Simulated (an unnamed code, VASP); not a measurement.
# Two plane-wave programs on AlAs

INCAR

```
PREC = Accurate
ENCUT = 400
EDIFF = 1E-8
ISMEAR = -1
SIGMA = 0.05
LREAL = False
LASPH = True
NELM = 120
ALGO = Normal
ISIF = 2
LWAVE = False
LCHARG = False
GGA = PS
LEFG = True
NBANDS = 11
GGA_COMPAT = False
```

Contents of KPOINTS:

```
Automatic mesh
0
Gamma
  10 10 10
```

Contents of POSCAR:

```
AlAs
1.0
    0.0000000000      2.8209337086      2.8209337086
    2.8209337086      0.0000000000      2.8209337086
    2.8209337086      2.8209337086      0.0000000000
Al As
1 1
Direct
    0.0000000000      0.0000000000      0.0000000000
    0.7500000000      0.7500000000      0.7500000000
```

Input for the unnamed code:

```yaml
crystal:
  lattice:
    - [0.0, 2.8209337086, 2.8209337086]
    - [2.8209337086, 0.0, 2.8209337086]
    - [2.8209337086, 2.8209337086, 0.0]
  atoms:
    - { symbol: Al, position: [0.0, 0.0, 0.0] }
    - { symbol: As, position: [0.75, 0.75, 0.75] }
kpoints:
  mp_grid: { grid: [10, 10, 10] }
scf:
  occupations: { method: fermi_dirac, width: 0.05 }
hamiltonian:
  xc: pbesol
  pseudopotentials: { kind: paw }
output:
  forces: true
  stress: true
  eigenvalues: true
  efg: { contact_densities: true }
```

Change from the starting cell: volume scaled by 0.99, PAW files.

Alike in both runs: task electric field gradients; functional PBEsol; k mesh 10 × 10 × 10; occupations fermi-dirac, width 0.05 eV; no spin polarisation.

|  | VASP | unnamed code |
| --- | --- | --- |
| version | VASP 6.6.1 | unnamed code |
| potentials or method | VASP PAW PBE potentials, release 64 (Al, As) | PAW with the unnamed code's default frozen-core files, scalar-relativistic |
| plane-wave cutoff (eV) | 400 | 420 |
| valence electrons in the cell | 8 | 18 |

|  | VASP | unnamed code | unnamed code less VASP |
| --- | --- | --- | --- |
| pressure (GPa) | 1.6 | 1.3 | -0.28 |

VASP's potentials were made for PBE, not for PBEsol. VASP's potentials hold 8 valence electrons a cell and the unnamed code's 18, so a difference there can come from the potentials and not from the codes.

How long it took:

- unnamed code: 4.1 s of wall time on 1 thread of an Arm Neoverse V1, started by `dft run input.yaml --threads 1 --pin off --max-ram 3072MiB --backend cpu --events-out ev --progress --plain --runs-dir out`.

Each time is that of a single run on a host shared with other jobs, which can slow it. A time includes anything else that the run computed. The unnamed code was a development build.
